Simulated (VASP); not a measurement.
# Si2W (I4/mmm) in VASP: a series of runs

Si2W is run at these levels: PBE; tasks: relaxation of the atoms.

Program: VASP 6.6.1. These are calculated values, not measurements. Logs are shortened: lines on timing, memory, paths and dates and some standing lists are left out, and cuts for length are marked.

## Step 1: The cell of the first run

The structure is tetragonal, space group I4/mmm (No. 139). Conventional cell: a = 3.214 Å, b = 3.214 Å, c = 7.595 Å, α = 90.00°, β = 90.00°, γ = 90.00°. Within 3.3 Å of Si (site symmetry 4mm) lie 9 Si at 2.52 to 3.21 Å and 5 W at 2.54 to 2.60 Å. Within 3.4 Å of W (site symmetry 4/mmm) lie 10 Si at 2.54 to 2.60 Å and 4 W at 3.21 Å.

## Step 2: Relaxation of the atoms, PBE (z stretched by -3 %)

Input file INCAR:

```
SYSTEM = Si2W
  ALGO = Normal
  EDIFF = 1E-7
  EDIFFG = -0.02
  ENCUT = 520
  GGA = PE
  IBRION = 2
  ISIF = 2
  ISMEAR = -1
  KPAR = 4
  LASPH = .True.
  LCHARG = .False.
  LREAL = .False.
  LWAVE = .False.
  NELM = 60
  NSW = 80
  PREC = Accurate
  SIGMA = 0.05
```

Input file KPOINTS:

```
k-points
0
Gamma
  20 20 20
  0 0 0
```

Input file POSCAR:

```
Si2W
1.0
   -1.6069000000      1.6069000000      3.7975015000
    1.6069000000     -1.6069000000      3.7975015000
    1.6069000000      1.6069000000     -3.7975015000
Si W
2 1
Direct
    0.3343886318      0.3343886318      0.0000000000
    0.6656113682      0.6656113682      0.0000000000
    0.0000000000      0.0000000000      0.0000000000
```

Potentials or basis: VASP PAW PBE potentials, release 64 (Si, W_sv).

Started as:

```sh
$ cat potpaw_PBE.64/Si/POTCAR potpaw_PBE.64/W_sv/POTCAR > POTCAR
$ mpirun -np 4 vasp_std > vasp.out
```

OUTCAR:

```text
SYSTEM = Si2W
   EDIFF = 1E-7
   EDIFFG = -0.02
   ENCUT = 520
   GGA = PE
   IBRION = 2
   ISIF = 2
   ISMEAR = -1
   LASPH = .True.
   LREAL = .False.
   NELM = 60
   NSW = 80
   PREC = Accurate

 ion  position               nearest neighbor table
   1  0.334  0.334  0.000-   2 2.52   3 2.54   3 2.60   3 2.60   3 2.60   3 2.60   2 2.61   2 2.61
                             2 2.61   2 2.61
   2  0.666  0.666  0.000-   1 2.52   3 2.54   3 2.60   3 2.60   3 2.60   3 2.60   1 2.61   1 2.61
                             1 2.61   1 2.61
   3  0.000  0.000  0.000-   1 2.54   2 2.54   2 2.60   1 2.60   2 2.60   2 2.60   2 2.60   1 2.60
                             1 2.60   1 2.60

  LATTYP: Found a body centered tetragonal cell.
 ALAT       =     3.2138000000
 C/A-ratio  =     2.3632469351

  Lattice vectors:

 A1 = (  -1.6069000000,   1.6069000000,   3.7975015000)
 A2 = (   1.6069000000,  -1.6069000000,   3.7975015000)
 A3 = (   1.6069000000,   1.6069000000,  -3.7975015000)

Analysis of symmetry for initial positions (statically):
=====================================================================
 Subroutine PRICEL returns:
 Original cell was already a primitive cell.

 Routine SETGRP: Setting up the symmetry group for a
 body centered tetragonal supercell.

 Subroutine GETGRP returns: Found 16 space group operations
 (whereof 16 operations were pure point group operations)
 out of a pool of 16 trial point group operations.

The static configuration has the point symmetry D_4h.

Analysis of symmetry for dynamics (positions and initial velocities):
=====================================================================
 Subroutine PRICEL returns:
 Original cell was already a primitive cell.

 Routine SETGRP: Setting up the symmetry group for a
 body centered tetragonal supercell.

 Subroutine GETGRP returns: Found 16 space group operations
 (whereof 16 operations were pure point group operations)
 out of a pool of 16 trial point group operations.

The dynamic configuration has the point symmetry D_4h.

 Subroutine INISYM returns: Found 16 space group operations
 (whereof 16 operations are pure point group operations),
 and found     1 'primitive' translations

----------------------------------------------------------------------------------------

                                     Primitive cell

  volume of cell :      39.2225

  direct lattice vectors                    reciprocal lattice vectors
    -1.606900000  1.606900000  3.797501500     0.000000000  0.311158131  0.131665517
     1.606900000 -1.606900000  3.797501500     0.311158131  0.000000000  0.131665517
     1.606900000  1.606900000 -3.797501500     0.311158131  0.311158131  0.000000000

  length of vectors
     4.425525151  4.425525151  4.425525151     0.337868600  0.337868600  0.440044048

  position of ions in fractional coordinates (direct lattice)
     0.334388632  0.334388632  0.000000000
     0.665611368  0.665611368  0.000000000
     0.000000000  0.000000000  0.000000000

  ion indices of the primitive-cell ions
   primitive index   ion index
                 1           1
                 2           2
                 3           3

----------------------------------------------------------------------------------------

 KPOINTS: k-points

Automatic generation of k-mesh.
 Grid dimensions read from file:
 generate k-points for:   20   20   20

 Generating k-lattice:

  Cartesian coordinates                     Fractional coordinates (reciprocal lattice)
[... 73 lines left out ...]
   EMIN   =  10.00;   EMAX   =-10.00  energy-range for DOS
   EFERMI =   0.00;   METHOD = LEGACY
   ISMEAR =    -1;   SIGMA  =   0.05  broadening in eV -4-tet -1-fermi 0-gaus
   EFERMI_NEDOS =   21; number of points for ismear=-14 and -15
   IALGO  =     38    algorithm
   IMIX   =      4    mixing-type and parameters
     AMIX     =   0.40;   BMIX     =  1.00
     AMIX_MAG =   1.60;   BMIX_MAG =  1.00
  volume/ion in A,a.u.               =      13.07        88.23
  Fermi-wavevector in a.u.,A,eV,Ry     =   1.350114  2.551346 24.800814  1.822808
  Thomas-Fermi vector in A             =   2.477645
   LORBIT       =      0    0 simple, 1 ext, 2 COOP (PROOUT), +10 PAW based schemes
   GGA     = PE    functional components
   LHFCALC =     F    Hartree Fock is set to
   AEXX    =    0.0000 exact exchange contribution
   IVDW    =     0    specifies the selected vdW correction
   LEPSILON=     F    determine dielectric tensor
   LRPA    =     F    only Hartree local field effects (RPA)
 conjugate gradient relaxation of ions
 non-spin polarized calculation
  energy-cutoff  :      520.00
  volume of cell :       39.22
 maximum number of plane-waves:      1072
 NGX is ok and might be reduce to    36

--------------------------------------- Ionic step        1  -------------------------------------------

 number of electron      22.0000000 magnetization

 Free energy of the ion-electron system (eV)
  ---------------------------------------------------
  ext. energy  EPLUGINS =         0.00000000
  ---------------------------------------------------
  free energy    TOTEN  =       -24.71256743 eV

  energy without entropy =      -24.71087388  energy(sigma->0) =      -24.71172065

------------------------ aborting loop because EDIFF is reached ----------------------------------------

  FORCE on cell =-STRESS in cart. coord.  units (eV):
  Direction    XX          YY          ZZ          XY          YZ          ZX
  --------------------------------------------------------------------------------------
  -------------------------------------------------------------------------------------
  Total        1.6122499      1.6122499      5.5856060      0.0000000      0.0000000      0.0000000
  in kB       65.8578134     65.8578134    228.1630078      0.0000000      0.0000000      0.0000000
  external PRESSURE =     119.9595449 kB  Pullay stress =       0.0000000 kB

 VOLUME and BASIS-vectors are now :
 -----------------------------------------------------------------------------
  energy-cutoff  :      520.00
  volume of cell :       39.22
      direct lattice vectors                 reciprocal lattice vectors
    -1.606900000  1.606900000  3.797501500     0.000000000  0.311158131  0.131665517
     1.606900000 -1.606900000  3.797501500     0.311158131  0.000000000  0.131665517
     1.606900000  1.606900000 -3.797501500     0.311158131  0.311158131  0.000000000

 POSITION                                       TOTAL-FORCE (eV/Angst)
 -----------------------------------------------------------------------------------
      0.00000      0.00000      2.53968        -0.000000     -0.000000     -0.067493
      0.00000      0.00000      5.05532         0.000000      0.000000      0.067493
      0.00000      0.00000      0.00000         0.000000      0.000000      0.000000
 -----------------------------------------------------------------------------------
    total drift:                               -0.000000      0.000000     -0.000000

  FREE ENERGIE OF THE ION-ELECTRON SYSTEM (eV)
  ---------------------------------------------------
  free  energy   TOTEN  =       -24.7125674270 eV

  energy  without entropy=      -24.7108738789  energy(sigma->0) =      -24.71172065

--------------------------------------- Ionic step        2  -------------------------------------------

 number of electron      22.0000000 magnetization

 Free energy of the ion-electron system (eV)
  ---------------------------------------------------
  ext. energy  EPLUGINS =         0.00000000
  ---------------------------------------------------
  free energy    TOTEN  =       -24.71273712 eV

  energy without entropy =      -24.71101550  energy(sigma->0) =      -24.71187631

 E-fermi :  12.3138     XC(G=0): -12.6706

 val. band max:       12.2953490451   @ k =  -0.4500   0.5000   0.3000
 cond. band min:      12.3261871262   @ k =  -0.4000  -0.4500   0.3500
 fundamental gap:      0.0308380811
 Fermi energy:        12.3137792853

 k-point     1 :       0.0000    0.0000    0.0000
  band No.  band energies     occupation
      1     -61.3927      2.00000
      2     -25.6708      2.00000
      3     -25.6708      2.00000
      4     -25.6686      2.00000
      5      -1.9368      2.00000
      6       5.4388      2.00000
      7       8.9902      2.00000
      8       9.1011      2.00000
      9       9.2969      2.00000
     10       9.2969      2.00000
     11      12.8606      0.00004
     12      15.1439      0.00000
     13      15.1727      0.00000
     14      15.3548      0.00000
[... 401 lines left out ...]
      2     -25.8466      2.00000
      3     -25.6599      2.00000
      4     -25.6561      2.00000
      5       0.2321      2.00000
      6       4.3245      2.00000
      7       6.9033      2.00000
      8       7.6895      2.00000
      9       9.6762      2.00000
     10       9.9663      2.00000
     11      10.8464      2.00000
     12      14.1480      0.00000
     13      15.1819      0.00000
     14      16.2859      0.00000
     15      17.3466      0.00000

 [... further k-points ...]

------------------------ aborting loop because EDIFF is reached ----------------------------------------

  FORCE on cell =-STRESS in cart. coord.  units (eV):
  Direction    XX          YY          ZZ          XY          YZ          ZX
  --------------------------------------------------------------------------------------
  -------------------------------------------------------------------------------------
  Total        1.5937300      1.5937300      5.5809484      0.0000000      0.0000000      0.0000000
  in kB       65.1013035     65.1013035    227.9727528      0.0000000      0.0000000      0.0000000
  external PRESSURE =     119.3917866 kB  Pullay stress =       0.0000000 kB

 VOLUME and BASIS-vectors are now :
 -----------------------------------------------------------------------------
  energy-cutoff  :      520.00
  volume of cell :       39.22
      direct lattice vectors                 reciprocal lattice vectors
    -1.606900000  1.606900000  3.797501500     0.000000000  0.311158131  0.131665517
     1.606900000 -1.606900000  3.797501500     0.311158131  0.000000000  0.131665517
     1.606900000  1.606900000 -3.797501500     0.311158131  0.311158131  0.000000000

 POSITION                                       TOTAL-FORCE (eV/Angst)
 -----------------------------------------------------------------------------------
      1.60690      1.60690     -1.26107         0.000000      0.000000      0.015143
      0.00000      0.00000      5.05858        -0.000000     -0.000000     -0.015143
      0.00000      0.00000      0.00000         0.000000      0.000000      0.000000
 -----------------------------------------------------------------------------------
    total drift:                               -0.000000      0.000000     -0.000000

  FREE ENERGIE OF THE ION-ELECTRON SYSTEM (eV)
  ---------------------------------------------------
  free  energy   TOTEN  =       -24.7127371193 eV

  energy  without entropy=      -24.7110155033  energy(sigma->0) =      -24.71187631

 reached required accuracy - stopping structural energy minimisation
```

Run time: 94 s. Hardware: 4 MPI ranks of Intel Xeon 6975P-C (Granite Rapids), shared host; peak memory 0.5 GiB.

Results:

```
Free energy                  : -24.7127 eV
Energy gained by relaxing    : 0.1 meV/atom
Ionic steps                  : 2
Pressure after relaxing      : 11.9 GPa
Largest force after relaxing : 0.015 eV/Å
Band gap on the k mesh       : zero (bands 11 and 12 overlap by 1.15 eV)
```

Forces in eV/Å, atoms in the order of the input:
```
Si   0.000  0.000  0.015
Si   0.000  0.000 -0.015
W    0.000  0.000  0.000
```

Step by step:
```csv
step,energy change (eV),largest force (eV/Å),pressure (GPa)
1,0.0000,0.0675,12.00
2,-0.0002,0.0151,11.94
```

Final structure:
```cif
data_structure
_symmetry_space_group_name_H-M 'P 1'
_symmetry_Int_Tables_number 1
_cell_length_a 4.4255
_cell_length_b 4.4255
_cell_length_c 4.4255
_cell_angle_alpha 137.419
_cell_angle_beta 137.419
_cell_angle_gamma 61.794
_cell_volume 39.22
loop_
_atom_site_label
_atom_site_type_symbol
_atom_site_fract_x
_atom_site_fract_y
_atom_site_fract_z
_atom_site_occupancy
Si1 Si 0.33396 0.33396 0.00000 1
Si2 Si 0.66604 0.66604 0.00000 1
W1 W 0.00000 0.00000 0.00000 1
```

Levels at points of the mesh, in eV from the Fermi level:
```tsv
k point	band 7	band 8	band 9	band 10	band 11	band 12	band 13	band 14	band 15
(0.00, 0.00, 0.00)	-3.32	-3.21	-3.02	-3.02	0.55	2.83	2.86	3.04	3.04
(0.50, 0.00, 0.00)	-5.67	-4.80	-2.95	-2.74	-0.49	2.71	2.74	4.43	4.99
(0.50, 0.50, 0.00)	-6.12	-5.43	-5.13	-3.08	-1.71	3.03	3.22	3.29	4.46
(0.50, 0.50, 0.50)	-3.94	-2.70	-0.99	-0.99	-0.40	-0.40	0.77	5.25	5.55
```

Caveat: the cell differs from its parent crystal (z stretched by -3 %); spin-orbit coupling is left out, which moves the levels of the heavy elements.

## Step 3: Relaxation of the atoms, PBE

This run uses another cell than the first one, of 13.48 Å³/atom.

Input file INCAR:

```
ALGO = Normal ; EDIFF = 1E-6
EDIFFG = -0.02 ; ENCUT = 520
GGA = PE ; IBRION = 2
ISIF = 2 ; ISMEAR = -1
KPAR = 4 ; LASPH = True
LCHARG = False ; LREAL = False
LWAVE = False ; NELM = 60
NSW = 80 ; PREC = Accurate
SIGMA = 0.05
```

Input file KPOINTS:

```
k-points
0
Gamma
  20 20 20
```

Input file POSCAR:

```
Si2W
1.0
   -1.6069000000      1.6069000000      3.9149500000
    1.6069000000     -1.6069000000      3.9149500000
    1.6069000000      1.6069000000     -3.9149500000
Si W
2 1
Direct
    0.3347000000      0.3347000000      0.0000000000
    0.6653000000      0.6653000000      0.0000000000
    0.0000000000      0.0000000000      0.0000000000
```

Potentials or basis: VASP PAW PBE potentials, release 64 (Si, W_sv).

Started as:

```sh
$ cat potpaw_PBE.64/Si/POTCAR potpaw_PBE.64/W_sv/POTCAR > POTCAR
$ mpirun -np 4 vasp_std > vasp.out
```

Wall time 76 s (4 MPI ranks of Intel Xeon 6975P-C (Granite Rapids), shared host); peak memory 0.52 GiB.

The run converged. Its results:

- Free energy: -24.8096 eV
- Energy gained by relaxing: 0.1 meV/atom
- Ionic steps: 2
- Pressure after relaxing: 3.3 GPa
- Band gap on the k mesh: zero (bands 11 and 12 overlap by 1.31 eV)

Stress tensor (GPa, compression positive):
```
3.19 0.00 0.00
0.00 3.19 0.00
0.00 0.00 3.55
```

Step by step:
| step | energy change (eV) | largest force (eV/Å) | pressure (GPa) |
| --- | --- | --- | --- |
| 1 | 0.0000 | 0.0606 | 3.36 |
| 2 | -0.0002 | 0.0003 | 3.31 |

Final structure:
```
CELL_PARAMETERS angstrom
-1.60690 1.60690 3.91495
1.60690 -1.60690 3.91495
1.60690 1.60690 -3.91495
ATOMIC_POSITIONS crystal
Si 0.33433 0.33433 0.00000
Si 0.66567 0.66567 0.00000
W 0.00000 0.00000 0.00000
```

Levels at points of the mesh, in eV from the Fermi level:
```csv
k point,band 9,band 10,band 11,band 12,band 13,band 14
"(0.00, 0.00, 0.00)",-2.84,-2.84,0.63,2.74,2.93,3.10
"(0.50, 0.00, 0.00)",-2.77,-2.75,-0.43,2.72,2.78,3.96
"(0.50, 0.50, 0.00)",-5.01,-3.24,-1.74,2.79,2.99,3.15
"(0.50, 0.50, 0.50)",-0.84,-0.84,-0.48,-0.48,0.81,4.51
```

Caveat: spin-orbit coupling is left out, which moves the levels of the heavy elements.

The gap in the log of VASP goes by the Fermi energy; the results here count the filled bands.